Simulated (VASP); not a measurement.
Set up this calculation in VASP 6.6.1, as the native input.

* Task: relaxation of cell and atoms
* Functional: PBE
* Potentials or basis: VASP PAW PBE potentials, release 64 (Ga_d, Sb)
* Cutoff: 500 eV
* k mesh: 9 × 9 × 9
* Occupations: fermi-dirac, width 0.1 eV
* Spin: no spin polarisation
* Dipole correction: no
* Further INCAR settings: ALGO = Normal; EDIFF = 1e-07; IBRION = 2; EDIFFG = -0.01; NSW = 80; ISIF = 3

The structure of GaSb lies in POSCAR:

```
GaSb
1.0
    0.0000000000      3.0590000000      3.0590000000
    3.0590000000      0.0000000000      3.0590000000
    3.0590000000      3.0590000000      0.0000000000
Ga Sb
1 1
Direct
    0.0000000000      0.0000000000      0.0000000000
    0.2500000000      0.2500000000      0.2500000000
```

The input as run:

INCAR

```
PREC = Accurate
ENCUT = 500
EDIFF = 1E-7
ISMEAR = -1
SIGMA = 0.1
LREAL = False
LASPH = True
NELM = 120
ALGO = Normal
ISIF = 3
LWAVE = False
LCHARG = False
GGA = PE
IBRION = 2
NSW = 80
EDIFFG = -0.01
GGA_COMPAT = False
NELMIN = 4
```

KPOINTS

```
regular mesh
0
Gamma
  9 9 9
```

Potentials or basis: VASP PAW PBE potentials, release 64 (Ga_d, Sb).

The run is started by

```console
$ cat potpaw_PBE.64/Ga_d/POTCAR potpaw_PBE.64/Sb/POTCAR > POTCAR
$ mpirun -np 1 vasp_std > vasp.out
```

Results of the run:

```json
{
 "Relaxed volume": "30.04 Å³/atom",
 "Relaxed cell": "a = 4.396 Å, b = 4.396 Å, c = 4.396 Å, α = 60.00°, β = 60.00°, γ = 60.00°",
 "Space group after relaxing (to 0.1 Å)": "F-43m (No. 216)",
 "Energy gained by relaxing": "10.2 meV/atom",
 "Ionic steps": "3",
 "Pressure after relaxing": "0.0 GPa",
 "Band gap on the k mesh": "zero (filled and empty bands touch)"
}
```

Caveat: semilocal functionals underestimate gaps, and a narrow one can read as zero; spin-orbit coupling is left out, which moves the levels of the heavy elements.

Run time: 49 s on 1 thread of Intel Xeon 8481C, with other jobs on the host, peak memory 0.2 GiB.
